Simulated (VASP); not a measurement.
Set up this calculation in VASP 6.6.1, as the native input.

- Task: single point
- Functional: PBEsol
- Potentials or basis: VASP PAW PBE potentials, release 64 (Hg, Hf_pv, Se)
- Cutoff: 500 eV
- k mesh: 4 × 4 × 4
- Occupations: gaussian, width 0.05 eV
- Spin: no spin polarisation
- Dipole correction: no
- Further INCAR settings: ALGO = Normal; EDIFF = 1e-06; NBANDS = 28

The structure of HfHgSe3 lies in POSCAR:

```
HfHgSe3
1.0
    5.1288806285      0.0000000000      0.0000000000
    0.0000000000      5.1288806285      0.0000000000
    0.0000000000      0.0000000000      5.1288806285
Hg Hf Se
1 1 3
Direct
    0.0000000000      0.0000000000      0.0000000000
    0.5000000000      0.5000000000      0.5000000000
    0.5000000000      0.5000000000      0.0000000000
    0.5000000000      0.0000000000      0.5000000000
    0.0000000000      0.5000000000      0.5000000000
```

These files were run (other wordings do the same):

INCAR

```
SYSTEM = HfHgSe3
PREC = Accurate ; ENCUT = 500
EDIFF = 1E-6 ; ISMEAR = 0
SIGMA = 0.05 ; LREAL = .False.
LASPH = .True. ; NELM = 120
ALGO = Normal ; ISIF = 2
LWAVE = .False. ; LCHARG = .False.
GGA = PS ; NBANDS = 28
GGA_COMPAT = .False.
```

KPOINTS

```
Automatic mesh
0
Gamma
  4 4 4
  0 0 0
```

Potentials or basis: VASP PAW PBE potentials, release 64 (Hg, Hf_pv, Se).

The run is started by

```sh
$ cat potpaw_PBE.64/Hg/POTCAR potpaw_PBE.64/Hf_pv/POTCAR potpaw_PBE.64/Se/POTCAR > POTCAR
$ mpirun -np 1 vasp_std > vasp.out
```

It gave:

The pressure is 0.0 GPa. The band gap on the k mesh is zero (bands 20 and 21 overlap by 0.80 eV).

Caveat: the PAW data sets were made with another functional, which shifts forces and pressure a little; spin-orbit coupling is left out, which moves the levels of the heavy elements.

Run time: 47 s on 1 thread of Intel Xeon 8481C, on a shared host, peak memory 0.26 GiB.
